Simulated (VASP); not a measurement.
# Fe3N2 (Pmmm) in VASP: single point with PBE

Aim: the single point of Fe3N2 with PBE.

Program: VASP 6.6.1. These are calculated values, not measurements. Logs are shortened: lines on timing, memory, paths and dates and some standing lists are left out, and cuts for length are marked.

**1. The cell of the first run**

The structure is orthorhombic, space group Pmmm (No. 47). Conventional cell: a = 2.761 Å, b = 3.859 Å, c = 5.034 Å, α = 90.00°, β = 90.00°, γ = 90.00°. Within 2.8 Å of Fe (site symmetry mm2) lie 4 N at 2.05 Å and 8 Fe at 2.33 to 2.76 Å. Fe (site symmetry mmm) has 10 Fe at 2.64 to 2.76 Å and 8 N at 2.81 to 3.62 Å within 3.7 Å. N (site symmetry m2m) has 1 N at 1.35 Å within 1.8 Å.

The cell was generated, and may not be a known phase.

**2. Single point, PBE, collinear spin, ferromagnetic start**

The input, INCAR:

```
PREC = Accurate ; ENCUT = 600
EDIFF = 1E-6 ; ISMEAR = 0
SIGMA = 0.15 ; LREAL = F
LASPH = T ; NELM = 200
ALGO = Normal ; ISIF = 2
LWAVE = F ; LCHARG = T
ISPIN = 2 ; MAGMOM = 4 4 4 0 0
LORBIT = 11 ; LMAXMIX = 4
GGA = PE ; LELF = T
LVHAR = T ; NBANDS = 29
GGA_COMPAT = F
```

The input, KPOINTS:

```
Automatic mesh
0
Gamma
  4 3 3
```

The input, POSCAR:

```
Fe3N2
1.0
    3.8593335492      0.0000000000      0.0000000000
    0.0000000000      2.7610920309      0.0000000000
    0.0000000000      0.0000000000      5.0336993214
Fe N
3 2
Direct
    0.5000000000      0.5000000000      0.7683746387
    0.5000000000      0.5000000000      0.2316253613
    0.0000000000      0.0000000000      0.0000000000
    0.6744127328      0.0000000000      0.5000000000
    0.3255872672      0.0000000000      0.5000000000
```

Potentials or basis: VASP PAW PBE potentials, release 64 (Fe, N).

Command:

```console
cat potpaw_PBE.64/Fe/POTCAR potpaw_PBE.64/N/POTCAR > POTCAR
mpirun -np 1 vasp_std > vasp.out
```

OUTCAR:

```text
PREC = Accurate
   ENCUT = 600
   EDIFF = 1E-6
   ISMEAR = 0
   LREAL = F
   LASPH = T
   NELM = 200
   ISIF = 2
   ISPIN = 2
   LORBIT = 11
   GGA = PE

 ion  position               nearest neighbor table
   1  0.500  0.500  0.768-   4 2.05   5 2.05   4 2.05   5 2.05   2 2.33   3 2.64   3 2.64   3 2.64
                             3 2.64   2 2.70
   2  0.500  0.500  0.232-   4 2.05   5 2.05   4 2.05   5 2.05   1 2.33   3 2.64   3 2.64   3 2.64
                             3 2.64   1 2.70
   3  0.000  0.000  0.000-   1 2.64   2 2.64   1 2.64   2 2.64   1 2.64   2 2.64   1 2.64   2 2.64

   4  0.674  0.000  0.500-   5 1.35   2 2.05   1 2.05   1 2.05   2 2.05
   5  0.326  0.000  0.500-   4 1.35   2 2.05   1 2.05   1 2.05   2 2.05

  LATTYP: Found a simple orthorhombic cell.
 ALAT       =     2.7610920309
 B/A-ratio  =     1.3977562160
 C/A-ratio  =     1.8230827749

  Lattice vectors:

 A1 = (   0.0000000000,  -2.7610920309,   0.0000000000)
 A2 = (   3.8593335492,   0.0000000000,   0.0000000000)
 A3 = (   0.0000000000,   0.0000000000,   5.0336993214)

Analysis of symmetry for initial positions (statically):
=====================================================================
 Subroutine PRICEL returns:
 Original cell was already a primitive cell.

 Routine SETGRP: Setting up the symmetry group for a
 simple orthorhombic supercell.

 Subroutine GETGRP returns: Found  8 space group operations
 (whereof  8 operations were pure point group operations)
 out of a pool of  8 trial point group operations.

The static configuration has the point symmetry D_2h.

Analysis of symmetry for dynamics (positions and initial velocities):
=====================================================================
 Subroutine PRICEL returns:
 Original cell was already a primitive cell.

 Routine SETGRP: Setting up the symmetry group for a
 simple orthorhombic supercell.

 Subroutine GETGRP returns: Found  8 space group operations
 (whereof  8 operations were pure point group operations)
 out of a pool of  8 trial point group operations.

The dynamic configuration has the point symmetry D_2h.

Analysis of structural, dynamic, and magnetic symmetry:
=====================================================================
 Subroutine PRICEL returns:
 Original cell was already a primitive cell.

 Routine SETGRP: Setting up the symmetry group for a
 simple orthorhombic supercell.

 Subroutine GETGRP returns: Found  8 space group operations
 (whereof  8 operations were pure point group operations)
 out of a pool of  8 trial point group operations.

The overall configuration has the point symmetry D_2h.

 Subroutine INISYM returns: Found  8 space group operations
 (whereof  8 operations are pure point group operations),
 and found     1 'primitive' translations

----------------------------------------------------------------------------------------

                                     Primitive cell

  volume of cell :      53.6390

  direct lattice vectors                    reciprocal lattice vectors
     3.859333549  0.000000000  0.000000000     0.259112095  0.000000000  0.000000000
     0.000000000  2.761092031  0.000000000     0.000000000  0.362175541  0.000000000
     0.000000000  0.000000000  5.033699321     0.000000000  0.000000000  0.198661051

  length of vectors
     3.859333549  2.761092031  5.033699321     0.259112095  0.362175541  0.198661051

  position of ions in fractional coordinates (direct lattice)
     0.500000000  0.500000000  0.768374639
     0.500000000  0.500000000  0.231625361
     0.000000000  0.000000000  0.000000000
     0.674412733  0.000000000  0.500000000
     0.325587267  0.000000000  0.500000000

  ion indices of the primitive-cell ions
   primitive index   ion index
                 1           1
                 2           2
                 3           3
                 4           4
                 5           5

----------------------------------------------------------------------------------------

 KPOINTS: Automatic mesh

[... 29 lines left out ...]
  0.500000  0.333333  0.000000      2.000000
  0.000000  0.000000  0.333333      2.000000
  0.250000  0.000000  0.333333      4.000000
  0.500000  0.000000  0.333333      2.000000
  0.000000  0.333333  0.333333      4.000000
  0.250000  0.333333  0.333333      8.000000
  0.500000  0.333333  0.333333      4.000000
   k-points           NKPTS =     12   k-points in BZ     NKDIM =     12   number of bands    NBANDS=     29
   number of dos      NEDOS =    301   number of ions     NIONS =      5
   total plane-waves  NPLWV =  30720
   dimension x,y,z NGX =    32 NGY =   24 NGZ =   40
   dimension x,y,z NGXF=    64 NGYF=   48 NGZF=   80
   ions per type =               3   2
   NGX,Y,Z   is equivalent  to a cutoff of  13.78, 14.45, 13.21 a.u.
   NGXF,Y,Z  is equivalent  to a cutoff of  27.57, 28.90, 26.42 a.u.
 SYSTEM =  unknown system
   PREC   = accura    normal or accurate (medium, high low for compatibility)
   ISTART =      0    job   : 0-new  1-cont  2-samecut
   ICHARG =      2    charge: 1-file 2-atom 10-const
   ISPIN  =      2    spin polarized calculation?
   LNONCOLLINEAR =      F non collinear calculations
   LSORBIT =      F    spin-orbit coupling
   LASPH  =      T    aspherical Exc in radial PAW
   ENCUT  =  600.0 eV  44.10 Ry    6.64 a.u.   7.71  5.51 10.05*2*pi/ulx,y,z
   NELM   =    200;   NELMIN=  2; NELMDL= -5     # of ELM steps
   EDIFF  = 0.1E-05   stopping-criterion for ELM
   LREAL  =      F    real-space projection
   EDIFFG = 0.1E-04   stopping-criterion for IOM
   NSW    =      0    number of steps for IOM
   IBRION =     -1    ionic relax: 0-MD 1-quasi-New 2-CG
   NFREE  =      0    steps in history (QN), initial steepest desc. (CG)
   ISIF   =      2    stress and relaxation
   ISYM   =      2    0-nonsym 1-usesym 2-fastsym
   POTIM  = 0.5000    time-step for ionic-motion
   TEBEG  =    0.0;   TEEND  =   0.0 temperature during run
   PSTRESS=    0.0 pullay stress
   NELECT =      34.0000    total number of electrons
   NUPDOWN=      -1.0000    fix difference up-down
   EMIN   =  10.00;   EMAX   =-10.00  energy-range for DOS
   EFERMI =   0.00;   METHOD = LEGACY
   ISMEAR =     0;   SIGMA  =   0.15  broadening in eV -4-tet -1-fermi 0-gaus
   EFERMI_NEDOS =   21; number of points for ismear=-14 and -15
   IALGO  =     38    algorithm
   IMIX   =      4    mixing-type and parameters
     AMIX     =   0.40;   BMIX     =  1.00
     AMIX_MAG =   1.60;   BMIX_MAG =  1.00
  volume/ion in A,a.u.               =      10.73        72.39
  Fermi-wavevector in a.u.,A,eV,Ry     =   1.406288  2.657499 26.907512  1.977646
  Thomas-Fermi vector in A             =   2.528664
   LORBIT       =     11    0 simple, 1 ext, 2 COOP (PROOUT), +10 PAW based schemes
   GGA     = PE    functional components
   LHFCALC =     F    Hartree Fock is set to
   AEXX    =    0.0000 exact exchange contribution
   IVDW    =     0    specifies the selected vdW correction
   LEPSILON=     F    determine dielectric tensor
   LRPA    =     F    only Hartree local field effects (RPA)
 spin polarized calculation
 Gauss-broadening in eV      SIGMA  =   0.15
  energy-cutoff  :      600.00
  volume of cell :       53.64
 maximum number of plane-waves:      1821
 NGX is ok and might be reduce to    32

 number of electron      34.0000000 magnetization      12.0000000

 number of electron      33.9999993 magnetization       7.1075510

 Free energy of the ion-electron system (eV)
  ---------------------------------------------------
  ext. energy  EPLUGINS =         0.00000000
  ---------------------------------------------------
  free energy    TOTEN  =       -38.18878894 eV

  energy without entropy =      -38.14798907  energy(sigma->0) =      -38.16838900

 E-fermi :   5.2885     XC(G=0): -12.1116

 val. band max:        5.2736401837   @ k =   0.0000   0.0000   0.3333
 cond. band min:       5.3335117945   @ k =   0.2500   0.0000   0.0000
 fundamental gap:      0.0598716108
 Fermi energy:         5.2885222419

 spin component 1

 k-point     1 :       0.0000    0.0000    0.0000
  band No.  band energies     occupation
      1     -16.6543      1.00000
      2      -5.4890      1.00000
      3      -3.4058      1.00000
      4      -2.7042      1.00000
      5      -1.4294      1.00000
      6       0.0130      1.00000
[... 373 lines left out ...]
     28      14.4351      0.00000
     29      14.4993      0.00000
 Fermi energy:         5.2885222419

 spin component 2

 k-point     1 :       0.0000    0.0000    0.0000
  band No.  band energies     occupation
      1     -16.6857      1.00000
      2      -5.5467      1.00000
      3      -3.2066      1.00000
      4      -2.5392      1.00000
      5      -1.1315      1.00000
      6       0.5025      1.00000
[... 373 lines left out ...]
     28      14.8302      0.00000
     29      15.2854      0.00000

------------------------ aborting loop because EDIFF is reached ----------------------------------------

  FORCE on cell =-STRESS in cart. coord.  units (eV):
  Direction    XX          YY          ZZ          XY          YZ          ZX
  --------------------------------------------------------------------------------------
  -------------------------------------------------------------------------------------
  Total        0.1964324      0.2531454      0.2492545     -0.0000000      0.0000000      0.0000000
  in kB        5.8673664      7.5613653      7.4451444     -0.0000000      0.0000000      0.0000000
  external PRESSURE =       6.9579587 kB  Pullay stress =       0.0000000 kB

 VOLUME and BASIS-vectors are now :
 -----------------------------------------------------------------------------
  energy-cutoff  :      600.00
  volume of cell :       53.64
      direct lattice vectors                 reciprocal lattice vectors
     3.859333549  0.000000000  0.000000000     0.259112095  0.000000000  0.000000000
     0.000000000  2.761092031  0.000000000     0.000000000  0.362175541  0.000000000
     0.000000000  0.000000000  5.033699321     0.000000000  0.000000000  0.198661051

 POSITION                                       TOTAL-FORCE (eV/Angst)
 -----------------------------------------------------------------------------------
      1.92967      1.38055      3.86777         0.000000      0.000000      0.155627
      1.92967      1.38055      1.16593         0.000000     -0.000000     -0.155627
      0.00000      0.00000      0.00000         0.000000     -0.000000      0.000000
      2.60278      0.00000      2.51685         0.164732     -0.000000     -0.000000
      1.25655      0.00000      2.51685        -0.164732     -0.000000      0.000000
 -----------------------------------------------------------------------------------
    total drift:                                0.000000     -0.000000      0.000000

  FREE ENERGIE OF THE ION-ELECTRON SYSTEM (eV)
  ---------------------------------------------------
  free  energy   TOTEN  =       -38.1887889436 eV

  energy  without entropy=      -38.1479890653  energy(sigma->0) =      -38.16838900

 total charge

# of ion       s       p       d       tot
------------------------------------------
    1        0.414   0.537   6.321   7.271
    2        0.414   0.537   6.321   7.271
    3        0.410   0.362   6.108   6.880
    4        1.303   2.405   0.000   3.708
    5        1.303   2.405   0.000   3.708
--------------------------------------------------
tot          3.842   6.246  18.750  28.838

 magnetization (x)

# of ion       s       p       d       tot
------------------------------------------
    1       -0.001  -0.011   2.141   2.129
    2       -0.001  -0.011   2.141   2.129
    3        0.008  -0.013   2.946   2.941
    4        0.012  -0.071   0.000  -0.060
    5        0.012  -0.071   0.000  -0.060
--------------------------------------------------
tot          0.029  -0.178   7.228   7.079
```

Run time: 71 s. Hardware: 1 thread of Intel Xeon 8481C, shared host; peak memory 0.21 GiB.

Results:

| Quantity | Value |
| --- | --- |
| Free energy | -38.1888 eV |
| Pressure | 0.7 GPa |
| Largest force | 0.165 eV/Å |
| Net moment | 7.11 μB per cell |
| Site moments | Fe +2.13, +2.94 (each value once); N -0.06 μB |
| Valence electrons inside the program's atomic spheres | Fe 7.27, 6.88 (each value once); N 3.71 |

Forces in eV/Å, atoms in the order of the input:
```
Fe   0.000  0.000  0.156
Fe   0.000  0.000 -0.156
Fe   0.000  0.000  0.000
N    0.165  0.000  0.000
N   -0.165  0.000  0.000
```

Levels at points of the mesh, in eV from the Fermi level:
Spin up:
```csv
k point,band 18,band 19,band 20,band 21,band 22,band 23,band 24,band 25
"(0.00, 0.00, 0.00)",-1.54,-1.25,-1.09,-0.21,1.38,2.60,4.98,5.25
"(0.50, 0.00, 0.00)",-1.28,-1.06,-0.64,-0.61,0.22,0.58,2.24,6.42
```
Spin down:
| k point | band 11 | band 12 | band 13 | band 14 | band 15 | band 16 |
| --- | --- | --- | --- | --- | --- | --- |
| (0.00, 0.00, 0.00) | -1.12 | -0.70 | -0.15 | 0.23 | 0.59 | 0.80 |
| (0.50, 0.00, 0.00) | -0.60 | -0.26 | -0.12 | 0.24 | 0.44 | 0.57 |

Caveat: the k points lie up to 0.76 Å⁻¹ apart; the run started ferromagnetic, and an antiferromagnetic order may lie lower in energy.
